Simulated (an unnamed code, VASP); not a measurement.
# GeBiH3: VASP beside the unnamed code

The input INCAR:

```
SYSTEM = GeBiH3
PREC     = Accurate       ! precision mode
ENCUT    = 520            ! plane-wave cutoff, eV
EDIFF    = 1E-6           ! SCF threshold, eV
ISMEAR   = 0              ! smearing method
SIGMA    = 0.1            ! smearing width, eV
LREAL    = .False.        ! projectors in reciprocal space
LASPH    = .True.         ! aspherical terms in the spheres
NELM     = 60             ! most SCF steps
ALGO     = Normal         ! electronic algorithm
ISIF     = 2              ! what is computed and relaxed
LWAVE    = .False.        ! write WAVECAR
LCHARG   = .False.        ! write CHGCAR
GGA      = PE             ! functional
NBANDS   = 43             ! bands
```

File KPOINTS:

```
Automatic mesh
0
Gamma
  4 4 4
  0 0 0
```

File POSCAR:

```
GeBiH3
1.0
   -2.8853478600      2.8853478600      4.0804980700
    2.8853478600     -2.8853478600      4.0804980700
    2.8853478600      2.8853478600     -4.0804980700
Ge Bi H
2 2 6
Direct
    0.5000000000      0.5000000000      0.0000000000
    0.0000000000      0.0000000000      0.0000000000
    0.7500000000      0.2500000000      0.5000000000
    0.2500000000      0.7500000000      0.5000000000
    0.2686814400      0.7686814400      0.0373628800
    0.7686814400      0.7313185600      0.5000000000
    0.7500000000      0.7500000000      0.0000000000
    0.7313185600      0.2313185600      0.9626371200
    0.2313185600      0.2686814400      0.5000000000
    0.2500000000      0.2500000000      0.0000000000
```

Input for the unnamed code:

```yaml
crystal:
  lattice:
    - [-2.88534786, 2.88534786, 4.08049807]
    - [2.88534786, -2.88534786, 4.08049807]
    - [2.88534786, 2.88534786, -4.08049807]
  atoms:
    - { symbol: Ge, position: [0.5, 0.5, 0.0] }
    - { symbol: Ge, position: [0.0, 0.0, 0.0] }
    - { symbol: Bi, position: [0.75, 0.25, 0.5] }
    - { symbol: Bi, position: [0.25, 0.75, 0.5] }
    - { symbol: H, position: [0.26868144, 0.76868144, 0.03736288] }
    - { symbol: H, position: [0.76868144, 0.73131856, 0.5] }
    - { symbol: H, position: [0.75, 0.75, 0.0] }
    - { symbol: H, position: [0.73131856, 0.23131856, 0.96263712] }
    - { symbol: H, position: [0.23131856, 0.26868144, 0.5] }
    - { symbol: H, position: [0.25, 0.25, 0.0] }
basis:
  ecutwfc: 420
kpoints:
  mp_grid: { grid: [4, 4, 4] }
hamiltonian:
  xc: pbe
scf:
  occupations: { method: gaussian, width: 0.1 }
  lower_state_search: "off"
output:
  forces: true
  stress: true
  eigenvalues: true
```

Alike in both runs: task single point; functional PBE; k mesh 4 × 4 × 4; occupations gaussian, width 0.1 eV; no spin polarisation.

|  | VASP | unnamed code |
| --- | --- | --- |
| version | VASP 6.6.1 | unnamed code |
| potentials or method | VASP PAW PBE potentials, release 64 (Ge_d, Bi_d, H) | scalar-relativistic, plane waves, PAW |
| plane-wave cutoff (eV) | 520 | 420 |
| valence electrons in the cell | 64 | 64 |

|  | VASP | unnamed code | unnamed code less VASP |
| --- | --- | --- | --- |
| gap on the k mesh at the Fermi level (eV) | none | none | - |
| pressure (GPa) | -5.6 | -5.5 | +0.10 |
| traceless stress, the component that is largest in VASP (GPa) | -0.08 | -0.08 | +0.001 |
| rms of the force components (eV/Å) | 0.065 | 0.065 | -0.0002 |

Atom by atom the forces differ by 0.000 eV/Å (rms over components). A gap of «none» marks a metal or a gap that the smearing closes.

The k mesh is coarse, so the values compare programs but aren't converged. Spin-orbit coupling is off throughout.

How long it took:

|  | VASP | unnamed code |
| --- | --- | --- |
| wall time | not given | 9.8 s |
| run on | 1 core | 1 thread |
| processor | AMD EPYC 9R45 (Zen 5) | Intel Xeon at 2.5 GHz (Skylake/Cascade Lake) |
| launch command | `mpirun -np 1 vasp_std > vasp.out` | `dft run input.yaml --threads 1 --pin off --max-ram 2560MiB --backend cpu --events-out ev --progress --plain --runs-dir out` |

Each time is that of a single run on a host shared with other jobs, which can slow it. A time includes anything else that the run computed. The unnamed code was a development build.
